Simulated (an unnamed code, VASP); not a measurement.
# Sr2V in VASP and in the unnamed code

```
Sr V
1.0
     4.11775    0.00000    0.00000
    -2.05888    3.56608    0.00000
     0.00000    0.00000    4.38854
Sr V
2 1
Direct
  0.33333 0.66667 0.50000
  0.66667 0.33333 0.50000
  0.00000 0.00000 0.00000
```

Change from the starting cell: species swapped into the TiB2 type (P6/mmm, No. 191).

Alike in both runs: task single point; functional PBE; k mesh 6 × 6 × 4; occupations gaussian, width 0.1 eV; collinear spin.

```csv
,VASP,unnamed code
version,VASP 6.6.1,unnamed code
potentials or method,"VASP PAW PBE potentials, release 64 (Sr_sv, V_sv)","scalar-relativistic, plane waves, PAW"
plane-wave cutoff (eV),520,420
valence electrons in the cell,33,33
```

The unnamed code gave:

```
gap on the k mesh at the Fermi level (eV)                     : none
net moment per atom (μB)                                      : 1.02
size of the moment on the site where the two differ most (μB) : 2.68
```

Problem. Estimate VASP's values.

Solution. gap on the k mesh at the Fermi level (eV): none; net moment per atom (μB): 1.02; size of the moment on the site where the two differ most (μB): 2.49.

Site moments also hang on the region over which each program counts them. A gap of «none» marks a metal or a gap that the smearing closes.

Run times:

- unnamed code: 5.7 s of wall time on 1 thread of an Arm Neoverse V2, started by `dft run input.yaml --threads 1 --pin off --max-ram 2560MiB --backend cpu --events-out ev --progress --plain --runs-dir out`.

Each run was timed once on a shared host, so it is rough. A run may also have computed things that aren't shown. The unnamed code was a development build. These times show the scale of the cost.
